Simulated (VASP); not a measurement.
# As in VASP: single point with LDA

Aim: the single point of As with LDA.

Everything below comes from runs of VASP 6.6.1. Logs are shortened: lines on timing, memory, paths and dates and some standing lists are left out, and cuts for length are marked.

### Step 1. The cell of the first run

The cell holds a sheet with vacuum, 2 atoms: a = 3.513 Å, b = 3.513 Å, c = 26.600 Å, α = 90.00°, β = 90.00°, γ = 120.00°.

### Step 2. Single point, LDA

The input, INCAR:

```
ALGO = Normal ; DIPOL = 0.5 0.5 0.289
EDIFF = 1E-6 ; ENCUT = 400
GGA = CA ; GGA_COMPAT = False
IDIPOL = 3 ; ISIF = 2
ISMEAR = 0 ; LASPH = True
LCHARG = True ; LDIPOL = True
LELF = True ; LREAL = False
LVACPOTAV = True ; LVHAR = True
LWAVE = False ; NBANDS = 12
NELM = 120 ; NELMDL = -8
PREC = Accurate ; SIGMA = 0.03
```

The input, KPOINTS:

```
k-points
0
Gamma
  12 12 1
```

The input, POSCAR:

```
As
1.0
    3.5128969982      0.0000000000      0.0000000000
   -1.7564484991      3.0422580413      0.0000000000
    0.0000000000      0.0000000000     26.6000000028
As
2
Direct
    0.3333333333      0.6666666667      0.2634995749
    0.6666666667      0.3333333333      0.3154477934
```

Potentials or basis: VASP PAW LDA potentials, release 64 (As).

Launch:

```console
cat potpaw_LDA.64/As/POTCAR > POTCAR
mpirun -np 1 vasp_std > vasp.out
```

OUTCAR:

```text
EDIFF = 1E-6
   ENCUT = 400
   GGA = CA
   ISIF = 2
   ISMEAR = 0
   LASPH = True
   LREAL = False
   NELM = 120
   NELMDL = -8
   PREC = Accurate

 ion  position               nearest neighbor table
   1  0.333  0.667  0.263-   2 2.45   2 2.45   2 2.45
   2  0.667  0.333  0.315-   1 2.45   1 2.45   1 2.45

  LATTYP: Found a hexagonal cell.
 ALAT       =     3.5128969982
 C/A-ratio  =     7.5720979056

  Lattice vectors:

 A1 = (   3.5128969982,   0.0000000000,   0.0000000000)
 A2 = (  -1.7564484991,   3.0422580413,   0.0000000000)
 A3 = (   0.0000000000,   0.0000000000,  26.6000000028)

Analysis of symmetry for initial positions (statically):
=====================================================================
 Subroutine PRICEL returns:
 Original cell was already a primitive cell.

 Routine SETGRP: Setting up the symmetry group for a
 hexagonal supercell.

 Subroutine GETGRP returns: Found 12 space group operations
 (whereof  6 operations were pure point group operations)
 out of a pool of 24 trial point group operations.

The static configuration has the point symmetry C_3v.
 The point group associated with its full space group is D_3d.

Analysis of symmetry for dynamics (positions and initial velocities):
=====================================================================
 Subroutine PRICEL returns:
 Original cell was already a primitive cell.

 Routine SETGRP: Setting up the symmetry group for a
 hexagonal supercell.

 Subroutine GETGRP returns: Found 12 space group operations
 (whereof  6 operations were pure point group operations)
 out of a pool of 24 trial point group operations.

The dynamic configuration has the point symmetry C_3v.
 The point group associated with its full space group is D_3d.

 Subroutine INISYM returns: Found 12 space group operations
 (whereof  6 operations are pure point group operations),
 and found     1 'primitive' translations

----------------------------------------------------------------------------------------

                                     Primitive cell

  volume of cell :     284.2779

  direct lattice vectors                    reciprocal lattice vectors
     3.512896998  0.000000000  0.000000000     0.284665335  0.164351608  0.000000000
    -1.756448499  3.042258041  0.000000000     0.000000000  0.328703215  0.000000000
     0.000000000  0.000000000 26.600000003     0.000000000  0.000000000  0.037593985

  length of vectors
     3.512896998  3.512896998 26.600000003     0.328703215  0.328703215  0.037593985

  position of ions in fractional coordinates (direct lattice)
     0.333333333  0.666666667  0.263499575
     0.666666667  0.333333333  0.315447793

  ion indices of the primitive-cell ions
   primitive index   ion index
                 1           1
                 2           2

----------------------------------------------------------------------------------------

 KPOINTS: k-points

Automatic generation of k-mesh.
 Grid dimensions read from file:
 generate k-points for:   12   12    1

 Generating k-lattice:

  Cartesian coordinates                     Fractional coordinates (reciprocal lattice)
     0.023722111  0.013695967  0.000000000     0.083333333  0.000000000  0.000000000
     0.000000000  0.027391935  0.000000000     0.000000000  0.083333333  0.000000000
     0.000000000  0.000000000  0.037593985     0.000000000  0.000000000  1.000000000

  Length of vectors
     0.027391935  0.027391935  0.037593985

  Shift w.r.t. Gamma in fractional coordinates (k-lattice)
     0.000000000  0.000000000  0.000000000

 Subroutine IBZKPT returns following result:
 ===========================================

 Found     19 irreducible k-points:

 Following reciprocal coordinates:
            Coordinates               Weight
  0.000000  0.000000  0.000000      1.000000
  0.083333  0.000000  0.000000      6.000000
  0.166667  0.000000  0.000000      6.000000
  0.250000 -0.000000  0.000000      6.000000
  0.333333 -0.000000  0.000000      6.000000
  0.416667  0.000000  0.000000      6.000000
[... 11 lines left out ...]
  0.333333  0.250000  0.000000     12.000000
  0.333333  0.333333  0.000000      2.000000
   k-points           NKPTS =     19   k-points in BZ     NKDIM =     19   number of bands    NBANDS=     12
   number of dos      NEDOS =    301   number of ions     NIONS =      2
   total plane-waves  NPLWV = 103680
   dimension x,y,z NGX =    24 NGY =   24 NGZ =  180
   dimension x,y,z NGXF=    48 NGYF=   48 NGZF=  360
   ions per type =               2
   NGX,Y,Z   is equivalent  to a cutoff of  11.36, 11.36, 11.25 a.u.
   NGXF,Y,Z  is equivalent  to a cutoff of  22.72, 22.72, 22.50 a.u.
 SYSTEM =  unknown system
   PREC   = accura    normal or accurate (medium, high low for compatibility)
   ISTART =      0    job   : 0-new  1-cont  2-samecut
   ICHARG =      2    charge: 1-file 2-atom 10-const
   ISPIN  =      1    spin polarized calculation?
   LNONCOLLINEAR =      F non collinear calculations
   LSORBIT =      F    spin-orbit coupling
   LASPH  =      T    aspherical Exc in radial PAW
   ENCUT  =  400.0 eV  29.40 Ry    5.42 a.u.   5.73  5.73 43.38*2*pi/ulx,y,z
   NELM   =    120;   NELMIN=  2; NELMDL= -8     # of ELM steps
   EDIFF  = 0.1E-05   stopping-criterion for ELM
   LREAL  =      F    real-space projection
   EDIFFG = 0.1E-04   stopping-criterion for IOM
   NSW    =      0    number of steps for IOM
   IBRION =     -1    ionic relax: 0-MD 1-quasi-New 2-CG
   NFREE  =      0    steps in history (QN), initial steepest desc. (CG)
   ISIF   =      2    stress and relaxation
   ISYM   =      2    0-nonsym 1-usesym 2-fastsym
   POTIM  = 0.5000    time-step for ionic-motion
   TEBEG  =    0.0;   TEEND  =   0.0 temperature during run
   PSTRESS=    0.0 pullay stress
   NELECT =      10.0000    total number of electrons
   NUPDOWN=      -1.0000    fix difference up-down
   EMIN   =  10.00;   EMAX   =-10.00  energy-range for DOS
   EFERMI =   0.00;   METHOD = LEGACY
   ISMEAR =     0;   SIGMA  =   0.03  broadening in eV -4-tet -1-fermi 0-gaus
   EFERMI_NEDOS =   21; number of points for ismear=-14 and -15
   IALGO  =     38    algorithm
   IMIX   =      4    mixing-type and parameters
     AMIX     =   0.40;   BMIX     =  1.00
     AMIX_MAG =   1.60;   BMIX_MAG =  1.00
  volume/ion in A,a.u.               =     142.14       959.20
  Fermi-wavevector in a.u.,A,eV,Ry     =   0.536406  1.013661  3.914826  0.287732
  Thomas-Fermi vector in A             =   1.561711
   LORBIT       =      0    0 simple, 1 ext, 2 COOP (PROOUT), +10 PAW based schemes
   GGA     = CA    functional components
   LHFCALC =     F    Hartree Fock is set to
   AEXX    =    0.0000 exact exchange contribution
   IVDW    =     0    specifies the selected vdW correction
   LEPSILON=     F    determine dielectric tensor
   LRPA    =     F    only Hartree local field effects (RPA)
 non-spin polarized calculation
 Gauss-broadening in eV      SIGMA  =   0.03
  energy-cutoff  :      400.00
  volume of cell :      284.28
 maximum number of plane-waves:      5188
 NGX is ok and might be reduce to    24

 dipolmoment           0.000000      0.000000     -0.000005 electrons x Angstroem

 number of electron      10.0000003 magnetization

 dipolmoment           0.000000      0.000000      0.000001 electrons x Angstroem

 Free energy of the ion-electron system (eV)
  ---------------------------------------------------
  ext. energy  EPLUGINS =         0.00000000
  ---------------------------------------------------
  free energy    TOTEN  =       -10.46054637 eV

  energy without entropy =      -10.46054637  energy(sigma->0) =      -10.46054637

 E-fermi :  -3.7949     XC(G=0):  -2.0591

 val. band max:       -3.9720698005   @ k =   0.0000   0.0000   0.0000
 cond. band min:      -2.5406801433   @ k =   0.3333  -0.0000   0.0000
 fundamental gap:      1.4313896572
 Fermi energy:        -3.7948969986

 k-point     1 :       0.0000    0.0000    0.0000
  band No.  band energies     occupation
      1     -18.0607      2.00000
      2     -11.3747      2.00000
      3      -4.8030      2.00000
      4      -3.9721      2.00000
      5      -3.9721      2.00000
      6      -1.8575      0.00000
      7      -0.3822      0.00000
      8      -0.3822      0.00000
      9       0.9058      0.00000
     10       1.2583      0.00000
     11       1.6751      0.00000
     12       1.9472      0.00000

 k-point     2 :       0.0833    0.0000    0.0000
  band No.  band energies     occupation
      1     -17.9614      2.00000
      2     -11.3454      2.00000
      3      -4.9475      2.00000
      4      -4.7450      2.00000
      5      -4.2029      2.00000
      6      -1.2534      0.00000
      7      -0.4723      0.00000
      8      -0.1474      0.00000
      9       1.0577      0.00000
     10       1.3710      0.00000
     11       1.7865      0.00000
     12       2.0632      0.00000

 k-point     3 :       0.1667    0.0000    0.0000
  band No.  band energies     occupation
      1     -17.6661      2.00000
      2     -11.3070      2.00000
      3      -6.4117      2.00000
      4      -4.7080      2.00000
      5      -4.6056      2.00000
      6      -1.7289      0.00000
      7       0.2787      0.00000
      8       0.3018      0.00000
      9       1.4128      0.00000
     10       1.7296      0.00000
     11       2.1188      0.00000
     12       2.3996      0.00000

 k-point     4 :       0.2500   -0.0000    0.0000
  band No.  band energies     occupation
      1     -17.1845      2.00000
      2     -11.4457      2.00000
      3      -7.5467      2.00000
      4      -5.2364      2.00000
      5      -4.5405      2.00000
      6      -2.3694      0.00000
      7       0.3842      0.00000
      8       0.6054      0.00000
      9       1.7318      0.00000
     10       2.2667      0.00000
     11       2.6690      0.00000
     12       2.9282      0.00000

 k-point     5 :       0.3333   -0.0000    0.0000
  band No.  band energies     occupation
      1     -16.5425      2.00000
      2     -12.0167      2.00000
      3      -7.9866      2.00000
      4      -5.6627      2.00000
      5      -4.8496      2.00000
      6      -2.5407      0.00000
      7      -0.2289      0.00000
      8       0.6857      0.00000
      9       2.4398      0.00000
     10       2.6307      0.00000
     11       3.3534      0.00000
     12       3.7019      0.00000
[... 153 lines left out ...]
      1     -15.0963      2.00000
      2     -13.4860      2.00000
      3      -8.0826      2.00000
      4      -6.6846      2.00000
      5      -5.7437      2.00000
      6      -1.4896      0.00000
      7      -0.2839      0.00000
      8       0.1558      0.00000
      9       2.6916      0.00000
     10       4.8776      0.00000
     11       5.0223      0.00000
     12       5.1930      0.00000

 k-point    17 :       0.2500    0.2500    0.0000
  band No.  band energies     occupation
      1     -15.5848      2.00000
      2     -12.8545      2.00000
      3      -8.0880      2.00000
      4      -7.2239      2.00000
      5      -5.1509      2.00000
      6      -1.5320      0.00000
      7      -0.5927      0.00000
      8       1.0904      0.00000
      9       3.5703      0.00000
     10       3.6782      0.00000
     11       4.3206      0.00000
     12       4.5271      0.00000

 k-point    18 :       0.3333    0.2500    0.0000
  band No.  band energies     occupation
      1     -14.8856      2.00000
      2     -13.5639      2.00000
      3      -8.5345      2.00000
      4      -6.6803      2.00000
      5      -5.6863      2.00000
      6      -1.9647      0.00000
      7       0.0573      0.00000
      8       0.7745      0.00000
      9       3.7737      0.00000
     10       4.3431      0.00000
     11       4.7596      0.00000
     12       5.3240      0.00000

 k-point    19 :       0.3333    0.3333    0.0000
  band No.  band energies     occupation
      1     -14.2036      2.00000
      2     -14.2036      2.00000
      3      -8.7978      2.00000
      4      -6.1533      2.00000
      5      -6.1533      2.00000
      6      -2.2458      0.00000
      7       0.5995      0.00000
      8       0.5995      0.00000
      9       4.0022      0.00000
     10       5.1117      0.00000
     11       5.1117      0.00000
     12       5.8836      0.00000

------------------------ aborting loop because EDIFF is reached ----------------------------------------

  FORCE on cell =-STRESS in cart. coord.  units (eV):
  Direction    XX          YY          ZZ          XY          YZ          ZX
  --------------------------------------------------------------------------------------
  -------------------------------------------------------------------------------------
  Total        0.1231578      0.1231578      0.1736883      0.0000000      0.0000000      0.0000000
  in kB        0.6941117      0.6941117      0.9788993      0.0000000      0.0000000      0.0000000
  external PRESSURE =       0.7890409 kB  Pullay stress =       0.0000000 kB

 VOLUME and BASIS-vectors are now :
 -----------------------------------------------------------------------------
  energy-cutoff  :      400.00
  volume of cell :      284.28
      direct lattice vectors                 reciprocal lattice vectors
     3.512896998  0.000000000  0.000000000     0.284665335  0.164351608  0.000000000
    -1.756448499  3.042258041  0.000000000     0.000000000  0.328703215  0.000000000
     0.000000000  0.000000000 26.600000003     0.000000000  0.000000000  0.037593985

 POSITION                                       TOTAL-FORCE (eV/Angst)
 -----------------------------------------------------------------------------------
     -0.00000      2.02817      7.00909         0.000000     -0.000000     -0.130996
      1.75645      1.01409      8.39091        -0.000000      0.000000      0.130996
 -----------------------------------------------------------------------------------
    total drift:                               -0.000000     -0.000000      0.000015

  FREE ENERGIE OF THE ION-ELECTRON SYSTEM (eV)
  ---------------------------------------------------
  free  energy   TOTEN  =       -10.4605463679 eV

  energy  without entropy=      -10.4605463679  energy(sigma->0) =      -10.46054637

 vacuum level on the upper side and lower side of the slab         1.526         1.526
```

It took 38 s on 1 thread of Intel Xeon 8481C, shared host; peak memory 0.24 GiB.

Results:

* Free energy: -10.4605 eV
* Largest force: 0.131 eV/Å
* Band gap on the k mesh: 1.43 eV (least direct gap 2.11 eV)

Forces on the atoms (eV/Å):
```
As   0.000  0.000 -0.131
As   0.000  0.000  0.131
```
